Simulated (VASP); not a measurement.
Input of a VASP 6.6.1 run:

INCAR

```
SYSTEM = NbPtS3
PREC = Accurate
ENCUT = 520
EDIFF = 1E-7
ISMEAR = 0
SIGMA = 0.1
LREAL = .FALSE.
LASPH = .TRUE.
NELM = 80
ALGO = Fast
ISIF = 2
LWAVE = .FALSE.
LCHARG = .FALSE.
GGA = PE
NBANDS = 52
```

Contents of KPOINTS:

```
Automatic mesh
0
G
  6 6 8
  0 0 0
```

The input POSCAR:

```
NbPtS3
1.0
    6.3910200513      0.0000000000      0.0000000000
   -3.1955100257      5.5347857205      0.0000000000
    0.0000000000      0.0000000000      4.9732650387
Nb Pt S
2 2 6
Direct
    0.3333333333      0.6666666667      0.7500000000
    0.6666666667      0.3333333333      0.2500000000
    0.0000000000      0.0000000000      0.5000000000
    0.0000000000      0.0000000000      0.0000000000
    0.1914811300      0.3829622599      0.2500000000
    0.8085188700      0.1914811300      0.7500000000
    0.8085188700      0.6170377401      0.7500000000
    0.1914811300      0.8085188700      0.2500000000
    0.6170377401      0.8085188700      0.2500000000
    0.3829622599      0.1914811300      0.7500000000
```

Potentials or basis: VASP PAW PBE potentials, release 64 (Nb_sv, Pt, S).

Command:

```sh
$ cat potpaw_PBE.64/Nb_sv/POTCAR potpaw_PBE.64/Pt/POTCAR potpaw_PBE.64/S/POTCAR > POTCAR
$ mpirun -np 1 vasp_std > vasp.out
```

(1) What does it give for the largest force?

(2) Estimate the band gap on the k mesh.

(3) Predict the pressure.

Results:

(1) 0.026 eV/Å.

(2) zero (bands 41 and 42 overlap by 0.70 eV).

(3) -0.2 GPa.

Caveat: spin-orbit coupling is left out, which moves the levels of the heavy elements.

The PBE single point behind this (10 atoms in its input) took 52 min on one MPI rank of virtual AMD Turin. The host was shared, so the time is rough.
